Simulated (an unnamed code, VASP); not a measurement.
## MgO: VASP beside the unnamed code

```xyz
12
Lattice="-3.4518 0.0000 0.0000 -1.7259 -2.9893 0.0000 -0.1918 -0.3321 12.4189" Properties=species:S:1:pos:R:3 pbc="T T T"
Mg   -3.4518   -1.9929    1.0351
Mg   -3.4518   -1.9929    5.1748
Mg   -3.4518   -1.9929    9.3144
Mg   -1.7259   -0.9964   11.3842
Mg   -1.7259   -0.9964    3.1049
Mg   -1.7259   -0.9964    7.2446
O    -3.4518   -1.9929   11.3842
O    -3.4518   -1.9929    3.1049
O    -3.4518   -1.9929    7.2446
O    -1.7259   -0.9964    1.0351
O    -1.7259   -0.9964    5.1748
O    -1.7259   -0.9964    9.3144
```

Alike in both runs: task single point; functional LDA; k mesh 8 × 8 × 2; occupations gaussian, width 0.05 eV; no spin polarisation.

|  | VASP | unnamed code |
| --- | --- | --- |
| version | VASP 6.6.1 | unnamed code |
| potentials or method | VASP PAW LDA potentials, release 64 (Mg, O), cutoff 520 eV | scalar-relativistic, plane waves, PAW |
| valence electrons in the cell | 48 | 96 |

The unnamed code gave:

- gap on the k mesh at the Fermi level (eV): 3.39
- least direct gap on the mesh (eV): 3.39
- pressure (GPa): 0.0
- traceless stress, the component that is largest in VASP (GPa): 3.08
- rms of the force components (eV/Å): 0.223

Problem. What did VASP give for the same quantities?

Solution. gap on the k mesh at the Fermi level (eV): 3.38; least direct gap on the mesh (eV): 3.38; pressure (GPa): -1.9; traceless stress, the component that is largest in VASP (GPa): 3.11; rms of the force components (eV/Å): 0.226.

LDA's correlation is that of Perdew and Zunger in VASP and of Perdew and Wang (1992) in the unnamed code. Atom by atom the forces differ by 0.003 eV/Å (rms over components). VASP's potentials hold 48 valence electrons a cell and the unnamed code's 96, so a difference there can come from the potentials and not from the codes.

Cost of the runs:

|  | VASP | unnamed code |
| --- | --- | --- |
| wall time | not given | 46 s |
| run on | 1 core | 2 threads |
| processor | Intel Xeon 6975P-C (Granite Rapids) | Intel Xeon at 2.5 GHz (Skylake/Cascade Lake) |
| launch command | `mpirun -np 1 vasp_std > vasp.out` | `dft run input.yaml --threads 2 --pin off --max-ram 4096MiB --backend cpu --events-out ev --progress --plain --runs-dir out` |

Each time is that of a single run on a host shared with other jobs, which can slow it. A run may also have computed things that aren't shown. The unnamed code was a development build. These times show the scale of the cost.
